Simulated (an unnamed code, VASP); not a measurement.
**Two plane-wave programs on CsCl**

```
Cs Cl
1.0
     4.13683    0.00000    0.00000
     0.00000    4.13683    0.00000
     0.00000    0.00000    4.13683
Cs Cl
1 1
Direct
  0.00000 0.00000 0.00000
  0.50000 0.50000 0.50000
```

Alike in both runs: task single point; functional PBE-based screened hybrid with a share of 0.15 of exact exchange and HFSCREEN = 0.1; k mesh 4 × 4 × 4; no spin polarisation.

|  | VASP | unnamed code |
| --- | --- | --- |
| version | VASP 6.6.1 | unnamed code |
| potentials or method | VASP PAW PBE potentials, release 64 (Cs_sv, Cl) | plane waves |
| plane-wave cutoff (eV) | 400 | 420 |
| occupations | gaussian, width 0.01 eV | fixed |
| valence electrons in the cell | 16 | 16 |

The unnamed code gave:

* gap on the k mesh at the Fermi level (eV): 6.22
* pressure (GPa): 0.6

Q: Estimate VASP's values.

A: gap on the k mesh at the Fermi level (eV): 6.21; pressure (GPa): 0.6.

VASP's potentials were made for PBE, not for PBE-based screened hybrid. The unnamed code's warnings: stress exchange threshold loose, stress scf threshold loose.

Neither program's run includes spin-orbit coupling.

Time and hardware:

- unnamed code: 6.9 s of wall time on 4 threads of an Arm Neoverse V2, started by `dft run input.yaml --threads 4 --pin off --max-ram 5529MiB --backend cpu --events-out ev --progress --plain --runs-dir out`.

Each time is that of a single run on a host shared with other jobs, which can slow it. A time includes anything else that the run computed. The unnamed code was a development build. These times show the scale of the cost.
